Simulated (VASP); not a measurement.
Wanted: the native input for a VASP 6.6.1 run.

- Task: single point
- Functional: LDA
- Potentials or basis: VASP PAW LDA potentials, release 64 (Al, Ag)
- Cutoff: 500 eV
- k mesh: 5 × 5 × 5
- Occupations: methfessel-paxton, width 0.1 eV
- Spin: no spin polarisation
- Dipole correction: no
- Further INCAR settings: ALGO = Normal; EDIFF = 1e-06; NBANDS = 18

The structure of Al3Ag lies in POSCAR:

```
Al3Ag
1.0
    4.0815130000      0.0000000000      0.0000000000
    0.0000000000      4.0815130000      0.0000000000
    0.0000000000      0.0000000000      4.0815130000
Al Ag
3 1
Direct
    0.0005081010      0.5000000000      0.5000000000
    0.5005750742      0.0000000000      0.5000000000
    0.5000000000      0.5000000000      0.0000000000
    0.0001121241      0.0000000000      0.0000000000
```

One way to write it, as run:

INCAR

```
SYSTEM = Al3Ag
ALGO = Normal ; EDIFF = 1E-6
ENCUT = 500 ; GGA_COMPAT = .FALSE.
ISIF = 2 ; ISMEAR = 1
LASPH = .TRUE. ; LCHARG = .FALSE.
LREAL = .FALSE. ; LWAVE = .FALSE.
NBANDS = 18 ; NELM = 120
PREC = Accurate ; SIGMA = 0.1
```

KPOINTS

```
k-points
0
G
  5 5 5
  0 0 0
```

Potentials or basis: VASP PAW LDA potentials, release 64 (Al, Ag).

Launch:

```console
$ cat potpaw_LDA.64/Al/POTCAR potpaw_LDA.64/Ag/POTCAR > POTCAR
$ mpirun -np 1 vasp_std > vasp.out
```

Results of the run:

* Pressure: -6.0 GPa
* Largest force: 0.004 eV/Å
* Band gap on the k mesh: zero (bands 10 and 11 overlap by 3.23 eV)

Caveat: the cell stands under tension.

It took 33 s on 1 thread of Intel(R) Xeon(R) Processor (Emerald Rapids), on a shared host, peak memory 0.16 GiB.
